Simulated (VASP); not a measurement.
Ho2O: relaxation of cell and atoms with PBE

Ho2O:

```
Ho O
1.0
     0.00000    3.35524    5.26667
     3.27209    0.00000    5.26667
     3.27209    3.35524    0.00000
Ho O
4 2
Cartesian
  3.2721 3.3552 2.7898
  3.2721 3.3552 7.7436
  4.9081 5.0329 5.4231
  4.9081 5.0329 10.3769
  3.2721 3.3552 5.2667
  4.9081 5.0329 7.9000
```

The cell was built from a structure type or drawn by symmetry, and may not be a known phase.

- Program: VASP 6.6.1
- Task: relaxation of cell and atoms
- Functional: PBE
- Potentials or basis: VASP PAW PBE potentials, release 64 (Ho_3, O), 4f in core
- Cutoff: 600 eV
- k mesh: 4 × 4 × 4
- Occupations: gaussian, width 0.1 eV
- Spin: no spin polarisation
- Dipole correction: no
- Mended: yes
- Further INCAR settings: ALGO = Normal; EDIFF = 1e-07; IBRION = 2; EDIFFG = -0.04; NSW = 90; ISIF = 3

```json
{
 "Relaxed volume": "19.70 Å³/atom",
 "Relaxed cell": "a = 6.253 Å, b = 6.250 Å, c = 4.731 Å, α = 67.80°, β = 67.73°, γ = 44.47°",
 "Space group after relaxing (to 0.1 Å)": "I4_1/amd (No. 141)",
 "Energy gained by relaxing": "5.4 meV/atom",
 "Ionic steps": "4",
 "Pressure after relaxing": "-0.1 GPa",
 "Largest force after relaxing": "0.012 eV/Å",
 "Band gap on the k mesh": "zero (bands 24 and 25 overlap by 1.27 eV)"
}
```

Forces on the atoms (eV/Å):
```
Ho   0.000  0.000 -0.012
Ho   0.000  0.000  0.012
Ho   0.000  0.000 -0.012
Ho   0.000  0.000  0.012
O    0.000  0.000  0.000
O    0.000  0.000  0.000
```

Stress tensor (GPa, compression positive):
```
 0.04  0.00  0.00
 0.00 -0.13  0.00
 0.00  0.00 -0.10
```

Step by step:
| step | energy change (eV) | largest force (eV/Å) | pressure (GPa) | volume (Å³) |
| --- | --- | --- | --- | --- |
| 1 | 0.0000 | 0.0375 | 2.09 | 115.64 |
| 2 | -0.0238 | 0.0094 | -1.36 | 119.89 |
| 3 | -0.0284 | 0.0041 | -0.43 | 118.66 |
| 4 | -0.0326 | 0.0119 | -0.06 | 118.20 |

Final structure:
```
CELL_PARAMETERS angstrom
0.00000 3.34812 5.28139
3.34234 0.00000 5.28139
3.34234 3.34812 0.00000
ATOMIC_POSITIONS crystal
Ho 0.26469 0.26469 0.73531
Ho 0.73531 0.73531 0.26469
Ho 0.51469 0.51469 0.98531
Ho 0.98531 0.98531 0.51469
O 0.50000 0.50000 0.50000
O 0.75000 0.75000 0.75000
```

Levels at points of the mesh, in eV from the Fermi level:
```
           k point  band 20  band 21  band 22  band 23  band 24  band 25  band 26  band 27  band 28
(0.00, 0.00, 0.00)    -4.81    -4.06    -1.43    -1.26     0.47     0.48     1.06     1.07     1.13
(0.50, 0.00, 0.00)    -5.05    -1.68    -1.32    -0.51    -0.06     0.00     0.79     1.32     1.72
(0.50, 0.50, 0.00)    -4.80    -2.59    -2.59    -1.39    -1.39    -0.31    -0.31     2.15     2.15
(0.50, 0.00, 0.50)    -5.89    -0.86    -0.86    -0.44    -0.44     0.97     0.97     1.34     1.34
(0.00, 0.50, 0.50)    -5.89    -0.86    -0.86    -0.43    -0.43     0.96     0.96     1.35     1.35
```

Run time: 2.8 min on 1 thread of Intel(R) Xeon(R) 6975P-C (Granite Rapids), with other jobs on the host, peak memory 0.35 GiB.

Caveat: the k points lie up to 0.36 Å⁻¹ apart in the final cell, too coarse for converged energies and pressures of a metal; spin-orbit coupling is left out, which moves the levels of the heavy elements; the 4f electrons are frozen in the core, so they carry no moment and show no levels; the run has no spin polarisation. With open d or f shells a metallic result of PBE can be an artefact of self-interaction; +U or a hybrid may open a gap.
